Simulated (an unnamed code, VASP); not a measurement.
Ca2Ge3N: VASP beside the unnamed code

```
Ca Ge N
1.0
     4.15341    0.00000    0.00000
    -2.07670    3.59696    0.00000
     0.00000    0.00000    8.24923
Ca Ge N
2 3 1
Direct
  0.00000 0.00000 0.23052
  0.00000 0.00000 0.76948
  0.33333 0.66667 0.50000
  0.66667 0.33333 0.00000
  0.66667 0.33333 0.50000
  0.33333 0.66667 0.00000
```

Change from the starting cell: species swapped into the Eu2Ge3Au type (P-6m2, No. 187).

Alike in both runs: functional PBE; k mesh 12 × 12 × 6; occupations gaussian, width 0.1 eV; no spin polarisation.

The unnamed code relaxed the structure, and its values are those at the end. VASP's run is a single point on that final structure, the one shown.

|  | VASP | unnamed code |
| --- | --- | --- |
| version | VASP 6.6.1 | unnamed code |
| potentials or method | VASP PAW PBE potentials, release 64 (Ca_sv, Ge_d, N) | scalar-relativistic, plane waves, PAW |
| plane-wave cutoff (eV) | 520 | 420 |
| valence electrons in the cell | 67 | 67 |

The unnamed code gave:

```
gap on the k mesh at the Fermi level (eV) : none
pressure (GPa)                            : 0.0
```

Problem. What did VASP give for the same quantities?

Solution. gap on the k mesh at the Fermi level (eV): none; pressure (GPa): 0.1.

A gap of «none» marks a metal or a gap that the smearing closes.

How long it took:

|  | VASP | unnamed code |
| --- | --- | --- |
| wall time | not given | 183 s |
| run on | 1 core | 1 thread |
| processor | AMD EPYC 7R13 (Zen 3) | Intel Xeon Platinum 8259CL (Skylake/Cascade Lake) |
| launch command | `mpirun -np 1 vasp_std > vasp.out` | `dft run input.yaml --threads 1 --pin off --max-ram 2560MiB --backend cpu --events-out ev --progress --plain --runs-dir out` |

Each time is that of a single run on a shared host, so it is rough. The unnamed code's time covers its whole relaxation, of 5 steps. The unnamed code was a development build. These times show the scale of the cost.
